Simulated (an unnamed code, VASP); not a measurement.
**AlGa3N4 in VASP and in the unnamed code**

```xyz
8
Lattice="4.6607 -0.2070 -0.2070 -0.2070 4.6607 -0.2070 -0.2070 -0.2070 4.6607" Properties=species:S:1:pos:R:3 pbc="T T T"
Al    0.0000    0.0000    0.0000
Ga    2.2268    2.2268   -0.2070
Ga    2.2268   -0.2070    2.2268
Ga   -0.2070    2.2268    2.2268
N     3.3109    3.3109    0.8302
N     3.3109    0.8302    3.3109
N     0.8302    3.3109    3.3109
N     1.0412    1.0412    1.0412
```

Alike in both runs: task single point; functional LDA; k mesh 6 × 6 × 6; occupations gaussian, width 0.05 eV; no spin polarisation.

|  | VASP | unnamed code |
| --- | --- | --- |
| version | VASP 6.6.1 | unnamed code |
| potentials or method | VASP PAW LDA potentials, release 64 (Al, Ga_d, N) | scalar-relativistic, plane waves, PAW |
| plane-wave cutoff (eV) | 520 | 520 |
| valence electrons in the cell | 62 | 62 |

|  | VASP | unnamed code | unnamed code less VASP |
| --- | --- | --- | --- |
| gap on the k mesh at the Fermi level (eV) | 1.11 | 1.11 | -0.001 |
| least direct gap on the mesh (eV) | 1.11 | 1.11 | -0.001 |
| pressure (GPa) | -17.3 | -17.8 | -0.55 |
| traceless stress, the component that is largest in VASP (GPa) | 13.92 | 13.69 | -0.233 |
| rms of the force components (eV/Å) | 0.691 | 0.660 | -0.0309 |

The unnamed code warns that its potentials were made for another functional, while VASP's fit it. LDA's correlation is that of Perdew and Zunger in VASP and of Perdew and Wang (1992) in the unnamed code. Atom by atom the forces differ by 0.032 eV/Å (rms over components).

Time and hardware:

|  | VASP | unnamed code |
| --- | --- | --- |
| wall time | not given | 7.4 s |
| run on | 1 core | 2 threads |
| processor | AMD EPYC 9R45 (Zen 5) | Arm Neoverse V2 |
| launch command | `mpirun -np 1 vasp_std > vasp.out` | `dft run input.yaml --threads 2 --pin off --max-ram 4096MiB --backend cpu --events-out ev --progress --plain --runs-dir out` |

Each time is that of a single run on a shared host, so it is rough. A time includes anything else that the run computed. The unnamed code was a development build.
